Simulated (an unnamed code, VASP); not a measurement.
## Te: VASP beside the unnamed code

```xyz
1
Lattice="3.1891 0.0000 0.0000 0.0000 3.1891 0.0000 0.0000 0.0000 3.1891" Properties=species:S:1:pos:R:3 pbc="T T T"
Te    0.0000    0.0000    0.0000
```

Alike in both runs: functional r2SCAN; k mesh 10 × 10 × 10; occupations fermi-dirac, width 0.1 eV; no spin polarisation.

The unnamed code relaxed the structure, and its values are those at the end. VASP's run is a single point on that final structure, the one shown.

|  | VASP | unnamed code |
| --- | --- | --- |
| version | VASP 6.6.1 | unnamed code |
| potentials or method | VASP PAW PBE potentials, release 64 (Te) | plane waves (500 eV) with PAW, scalar-relativistic |
| plane-wave cutoff (eV) | 520 | 500 |
| valence electrons in the cell | 6 | 16 |

|  | VASP | unnamed code | unnamed code less VASP |
| --- | --- | --- | --- |
| pressure (GPa) | 0.0 | 0.0 | +0.04 |

VASP's potentials were made for PBE, not for r2SCAN. VASP's potentials hold 6 valence electrons a cell and the unnamed code's 16, so a difference there can come from the potentials and not from the codes.

Neither program's run includes spin-orbit coupling.

Run times:

- unnamed code: 20 s of wall time on 1 thread of an Intel Xeon Platinum 8259CL (Skylake/Cascade Lake), started by `dft run input.yaml --threads 1 --pin off --max-ram 3584MiB --backend cpu --events-out ev --progress --plain --runs-dir out`.

Each run was timed once on a host shared with other jobs, which can slow it. The unnamed code's time covers its whole relaxation, of 5 steps. The unnamed code was a development build. These times show the scale of the cost.
